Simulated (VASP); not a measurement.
# CaO (rock salt type) (Fm-3m) in VASP: notebook

The runs below take CaO (rock salt type) through single point, with PBE.

Everything below comes from runs of VASP 6.6.1. Logs are shortened: lines on timing, memory, paths and dates and some standing lists are left out, and cuts for length are marked.

## (1) The cell of the first run

It takes space group Fm-3m (No. 225, cubic). Conventional cell: a = 4.799 Å, b = 4.799 Å, c = 4.799 Å, α = 90.00°, β = 90.00°, γ = 90.00°. Within 3.2 Å of Ca (site symmetry m-3m) lie 6 O at 2.40 Å. Within 3.2 Å of O (site symmetry m-3m) lie 6 Ca at 2.40 Å.

## (2) Single point, PBE

Contents of INCAR:

```
SYSTEM = CaO
PREC = Accurate ; ENCUT = 520
EDIFF = 1E-7 ; ISMEAR = -1
SIGMA = 0.06122561905347299 ; LREAL = .False.
LASPH = .True. ; NELM = 80
ALGO = Normal ; ISIF = 2
LWAVE = .False. ; LCHARG = .False.
GGA = PE ; NBANDS = 15
```

Contents of KPOINTS:

```
regular mesh
0
Gamma
  39 39 39
  0 0 0
```

Contents of POSCAR:

```
CaO
1.0
    0.0000000000      2.3993654360      2.3993654360
    2.3993654360      0.0000000000      2.3993654360
    2.3993654360      2.3993654360      0.0000000000
Ca O
1 1
Direct
    0.0000000000      0.0000000000      0.0000000000
    0.5000000000      0.5000000000      0.5000000000
```

Potentials or basis: VASP PAW PBE potentials, release 64 (Ca_sv, O).

Run with:

```sh
$ cat potpaw_PBE.64/Ca_sv/POTCAR potpaw_PBE.64/O/POTCAR > POTCAR
$ mpirun -np 1 vasp_std > vasp.out
```

OUTCAR:

```text
SYSTEM = CaO
   PREC = Accurate
   ENCUT = 520
   EDIFF = 1E-7
   ISMEAR = -1
   LREAL = .False.
   LASPH = .True.
   NELM = 80
   ISIF = 2
   GGA = PE

 ion  position               nearest neighbor table
   1  0.000  0.000  0.000-   2 2.40   2 2.40   2 2.40   2 2.40   2 2.40   2 2.40
   2  0.500  0.500  0.500-   1 2.40   1 2.40   1 2.40   1 2.40   1 2.40   1 2.40

  LATTYP: Found a face centered cubic cell.
 ALAT       =     4.7987308720

  Lattice vectors:

 A1 = (   0.0000000000,   2.3993654360,   2.3993654360)
 A2 = (   2.3993654360,   0.0000000000,   2.3993654360)
 A3 = (   2.3993654360,   2.3993654360,   0.0000000000)

Analysis of symmetry for initial positions (statically):
=====================================================================
 Subroutine PRICEL returns:
 Original cell was already a primitive cell.

 Routine SETGRP: Setting up the symmetry group for a
 face centered cubic supercell.

 Subroutine GETGRP returns: Found 48 space group operations
 (whereof 48 operations were pure point group operations)
 out of a pool of 48 trial point group operations.

The static configuration has the point symmetry O_h .

Analysis of symmetry for dynamics (positions and initial velocities):
=====================================================================
 Subroutine PRICEL returns:
 Original cell was already a primitive cell.

 Routine SETGRP: Setting up the symmetry group for a
 face centered cubic supercell.

 Subroutine GETGRP returns: Found 48 space group operations
 (whereof 48 operations were pure point group operations)
 out of a pool of 48 trial point group operations.

The dynamic configuration has the point symmetry O_h .

 Subroutine INISYM returns: Found 48 space group operations
 (whereof 48 operations are pure point group operations),
 and found     1 'primitive' translations

----------------------------------------------------------------------------------------

                                     Primitive cell

  volume of cell :      27.6261

  direct lattice vectors                    reciprocal lattice vectors
     0.000000000  2.399365436  2.399365436    -0.208388432  0.208388432  0.208388432
     2.399365436  0.000000000  2.399365436     0.208388432 -0.208388432  0.208388432
     2.399365436  2.399365436  0.000000000     0.208388432  0.208388432 -0.208388432

  length of vectors
     3.393215141  3.393215141  3.393215141     0.360939351  0.360939351  0.360939351

  position of ions in fractional coordinates (direct lattice)
     0.000000000  0.000000000  0.000000000
     0.500000000  0.500000000  0.500000000

  ion indices of the primitive-cell ions
   primitive index   ion index
                 1           1
                 2           2

----------------------------------------------------------------------------------------

 KPOINTS: regular mesh

Automatic generation of k-mesh.
 Grid dimensions read from file:
 generate k-points for:   39   39   39

 Generating k-lattice:

  Cartesian coordinates                     Fractional coordinates (reciprocal lattice)
    -0.005343293  0.005343293  0.005343293     0.025641026  0.000000000  0.000000000
     0.005343293 -0.005343293  0.005343293     0.000000000  0.025641026  0.000000000
     0.005343293  0.005343293 -0.005343293     0.000000000  0.000000000  0.025641026

  Length of vectors
     0.009254855  0.009254855  0.009254855

  Shift w.r.t. Gamma in fractional coordinates (k-lattice)
     0.000000000  0.000000000  0.000000000

 Subroutine IBZKPT returns following result:
 ===========================================

 Found   1540 irreducible k-points:

 Following reciprocal coordinates:
            Coordinates               Weight
  0.000000  0.000000  0.000000      1.000000
  0.025641  0.000000  0.000000      8.000000
  0.051282  0.000000  0.000000      8.000000
  0.076923  0.000000  0.000000      8.000000
  0.102564  0.000000  0.000000      8.000000
  0.128205  0.000000  0.000000      8.000000
[... 16 lines left out ...]
  0.076923  0.025641  0.000000     24.000000
  0.102564  0.025641  0.000000     24.000000
 [... further k-points ...]
   k-points           NKPTS =   1540   k-points in BZ     NKDIM =   1540   number of bands    NBANDS=     15
   number of dos      NEDOS =    301   number of ions     NIONS =      2
   total plane-waves  NPLWV =  21952
   dimension x,y,z NGX =    28 NGY =   28 NGZ =   28
   dimension x,y,z NGXF=    56 NGYF=   56 NGZF=   56
   ions per type =               1   1
   NGX,Y,Z   is equivalent  to a cutoff of  13.72, 13.72, 13.72 a.u.
   NGXF,Y,Z  is equivalent  to a cutoff of  27.44, 27.44, 27.44 a.u.
 SYSTEM =  CaO
   PREC   = accura    normal or accurate (medium, high low for compatibility)
   ISTART =      0    job   : 0-new  1-cont  2-samecut
   ICHARG =      2    charge: 1-file 2-atom 10-const
   ISPIN  =      1    spin polarized calculation?
   LNONCOLLINEAR =      F non collinear calculations
   LSORBIT =      F    spin-orbit coupling
   LASPH  =      T    aspherical Exc in radial PAW
   ENCUT  =  520.0 eV  38.22 Ry    6.18 a.u.   6.31  6.31  6.31*2*pi/ulx,y,z
   NELM   =     80;   NELMIN=  2; NELMDL= -5     # of ELM steps
   EDIFF  = 0.1E-06   stopping-criterion for ELM
   LREAL  =      F    real-space projection
   EDIFFG = 0.1E-05   stopping-criterion for IOM
   NSW    =      0    number of steps for IOM
   IBRION =     -1    ionic relax: 0-MD 1-quasi-New 2-CG
   NFREE  =      0    steps in history (QN), initial steepest desc. (CG)
   ISIF   =      2    stress and relaxation
   ISYM   =      2    0-nonsym 1-usesym 2-fastsym
   POTIM  = 0.5000    time-step for ionic-motion
   TEBEG  =    0.0;   TEEND  =   0.0 temperature during run
   PSTRESS=    0.0 pullay stress
   NELECT =      16.0000    total number of electrons
   NUPDOWN=      -1.0000    fix difference up-down
   EMIN   =  10.00;   EMAX   =-10.00  energy-range for DOS
   EFERMI =   0.00;   METHOD = LEGACY
   ISMEAR =    -1;   SIGMA  =   0.06  broadening in eV -4-tet -1-fermi 0-gaus
   EFERMI_NEDOS =   21; number of points for ismear=-14 and -15
   IALGO  =     38    algorithm
   IMIX   =      4    mixing-type and parameters
     AMIX     =   0.40;   BMIX     =  1.00
     AMIX_MAG =   1.60;   BMIX_MAG =  1.00
  volume/ion in A,a.u.               =      13.81        93.21
  Fermi-wavevector in a.u.,A,eV,Ry     =   1.364610  2.578738 25.336217  1.862159
  Thomas-Fermi vector in A             =   2.490910
   LORBIT       =      0    0 simple, 1 ext, 2 COOP (PROOUT), +10 PAW based schemes
   GGA     = PE    functional components
   LHFCALC =     F    Hartree Fock is set to
   AEXX    =    0.0000 exact exchange contribution
   IVDW    =     0    specifies the selected vdW correction
   LEPSILON=     F    determine dielectric tensor
   LRPA    =     F    only Hartree local field effects (RPA)
 non-spin polarized calculation
  energy-cutoff  :      520.00
  volume of cell :       27.63
 maximum number of plane-waves:       760
 NGX is ok and might be reduce to    28

 number of electron      15.9999997 magnetization

 Free energy of the ion-electron system (eV)
  ---------------------------------------------------
  ext. energy  EPLUGINS =         0.00000000
  ---------------------------------------------------
  free energy    TOTEN  =       -12.79893682 eV

  energy without entropy =      -12.79893682  energy(sigma->0) =      -12.79893682

 E-fermi :   3.6152     XC(G=0): -10.4989

 val. band max:        2.3767867544   @ k =   0.0000   0.0000   0.0000
 cond. band min:       6.0142165966   @ k =   0.4872   0.4872   0.0000
 fundamental gap:      3.6374298422
 Fermi energy:         3.6151944468

 k-point     1 :       0.0000    0.0000    0.0000
  band No.  band energies     occupation
      1     -35.2400      2.00000
      2     -16.0004      2.00000
      3     -16.0004      2.00000
      4     -16.0004      2.00000
      5     -13.1648      2.00000
      6       2.3768      2.00000
      7       2.3768      2.00000
      8       2.3768      2.00000
      9       7.1291      0.00000
     10       8.6144      0.00000
     11       8.6144      0.00000
     12       8.6144      0.00000
     13      10.1265      0.00000
     14      10.1265      0.00000
     15      17.4792      0.00000

 k-point     2 :       0.0256    0.0000    0.0000
  band No.  band energies     occupation
      1     -35.2394      2.00000
      2     -16.0107      2.00000
      3     -16.0008      2.00000
      4     -16.0008      2.00000
      5     -13.1541      2.00000
      6       2.3505      2.00000
      7       2.3670      2.00000
      8       2.3670      2.00000
      9       7.1619      0.00000
     10       8.6113      0.00000
     11       8.6259      0.00000
     12       8.6259      0.00000
     13      10.1430      0.00000
     14      10.1430      0.00000
     15      17.5086      0.00000

 k-point     3 :       0.0513    0.0000    0.0000
  band No.  band energies     occupation
      1     -35.2374      2.00000
      2     -16.0409      2.00000
      3     -16.0019      2.00000
      4     -16.0019      2.00000
      5     -13.1227      2.00000
      6       2.2740      2.00000
      7       2.3382      2.00000
      8       2.3382      2.00000
      9       7.2578      0.00000
     10       8.6028      0.00000
     11       8.6603      0.00000
     12       8.6603      0.00000
     13      10.1920      0.00000
     14      10.1920      0.00000
     15      17.5942      0.00000
[... 343 lines left out ...]
 k-point    23 :       0.0769    0.0256    0.0000
  band No.  band energies     occupation
      1     -35.2347      2.00000
      2     -16.0765      2.00000
      3     -16.0063      2.00000
      4     -16.0031      2.00000
      5     -13.0827      2.00000
      6       2.1553      2.00000
      7       2.3059      2.00000
      8       2.3210      2.00000
      9       7.3769      0.00000
     10       8.5492      0.00000
     11       8.7181      0.00000
     12       8.7368      0.00000
     13      10.2117      0.00000
     14      10.3011      0.00000
     15      17.7037      0.00000

 k-point    24 :       0.1026    0.0256    0.0000
  band No.  band energies     occupation
      1     -35.2306      2.00000
      2     -16.1343      2.00000
      3     -16.0093      2.00000
      4     -16.0044      2.00000
      5     -13.0224      2.00000
      6       2.0148      2.00000
      7       2.2430      2.00000
      8       2.2698      2.00000
      9       7.5578      0.00000
     10       8.5357      0.00000
     11       8.7817      0.00000
     12       8.8173      0.00000
     13      10.2977      0.00000
     14      10.4134      0.00000
     15      17.8622      0.00000

 [... further k-points ...]
[... 5 lines left out ...]
  --------------------------------------------------------------------------------------
  -------------------------------------------------------------------------------------
  Total        0.4846137      0.4846137      0.4846137     -0.0000000     -0.0000000      0.0000000
  in kB       28.1052280     28.1052280     28.1052280     -0.0000000     -0.0000000      0.0000000
  external PRESSURE =      28.1052280 kB  Pullay stress =       0.0000000 kB

 VOLUME and BASIS-vectors are now :
 -----------------------------------------------------------------------------
  energy-cutoff  :      520.00
  volume of cell :       27.63
      direct lattice vectors                 reciprocal lattice vectors
     0.000000000  2.399365436  2.399365436    -0.208388432  0.208388432  0.208388432
     2.399365436  0.000000000  2.399365436     0.208388432 -0.208388432  0.208388432
     2.399365436  2.399365436  0.000000000     0.208388432  0.208388432 -0.208388432

 POSITION                                       TOTAL-FORCE (eV/Angst)
 -----------------------------------------------------------------------------------
      0.00000      0.00000      0.00000         0.000000      0.000000      0.000000
      2.39937      2.39937      2.39937        -0.000000     -0.000000     -0.000000
 -----------------------------------------------------------------------------------
    total drift:                                0.000000      0.000000      0.000000

  FREE ENERGIE OF THE ION-ELECTRON SYSTEM (eV)
  ---------------------------------------------------
  free  energy   TOTEN  =       -12.7989368241 eV

  energy  without entropy=      -12.7989368241  energy(sigma->0) =      -12.79893682
```

Run time: 10 min. Hardware: 1 thread of Intel Xeon 8481C, shared host; peak memory 0.71 GiB.

Results:

```yaml
Free_energy: -12.7989 eV
Pressure: 2.8 GPa
Band_gap_on_the_k_mesh: 3.64 eV (least direct gap 4.01 eV)
```

Caveat: an odd mesh through Γ misses points on the zone boundary, where band edges can lie.

## (3) Single point, PBE

This run uses another cell than the first one, of 14.66 Å³/atom.

Contents of INCAR:

```
SYSTEM = CaO
PREC = Accurate
ENCUT = 520
EDIFF = 1E-6
ISMEAR = -1
SIGMA = 0.06122561905347299
LREAL = .FALSE.
LASPH = .TRUE.
NELM = 60
ALGO = Normal
ISIF = 2
LWAVE = .FALSE.
LCHARG = .TRUE.
GGA = PE
LELF = .TRUE.
LVHAR = .TRUE.
NBANDS = 15
```

Contents of KPOINTS:

```
Automatic mesh
0
G
  39 39 39
  0 0 0
```

Contents of POSCAR:

```
CaO
1.0
    0.0000000000      2.4473654209      2.4473654209
    2.4473654209      0.0000000000      2.4473654209
    2.4473654209      2.4473654209      0.0000000000
Ca O
1 1
Direct
    0.0000000000      0.0000000000      0.0000000000
    0.5000000000      0.5000000000      0.5000000000
```

Potentials or basis: VASP PAW PBE potentials, release 64 (Ca_sv, O).

Run with:

```sh
$ cat potpaw_PBE.64/Ca_sv/POTCAR potpaw_PBE.64/O/POTCAR > POTCAR
$ mpirun -np 1 vasp_std > vasp.out
```

It took 7.8 min on 1 thread of Intel Xeon Platinum 8488C (Sapphire Rapids), shared host; peak memory 0.74 GiB.

It converged, with:

| Item | Value |
| --- | --- |
| Free energy | -12.7961 eV |
| Pressure | -3.4 GPa |
| Band gap on the k mesh | 3.65 eV (least direct gap 4.03 eV) |

Levels at points of the mesh, in eV from the valence-band top:
| k point | band 5 | band 6 | band 7 | band 8 | band 9 | band 10 | band 11 | band 12 |
| --- | --- | --- | --- | --- | --- | --- | --- | --- |
| (0.00, 0.00, 0.00) | -15.43 | 0.00 | 0.00 | 0.00 | 4.28 | 6.09 | 6.09 | 6.09 |

Caveat: the cell stands under tension; an odd mesh through Γ misses points on the zone boundary, where band edges can lie.
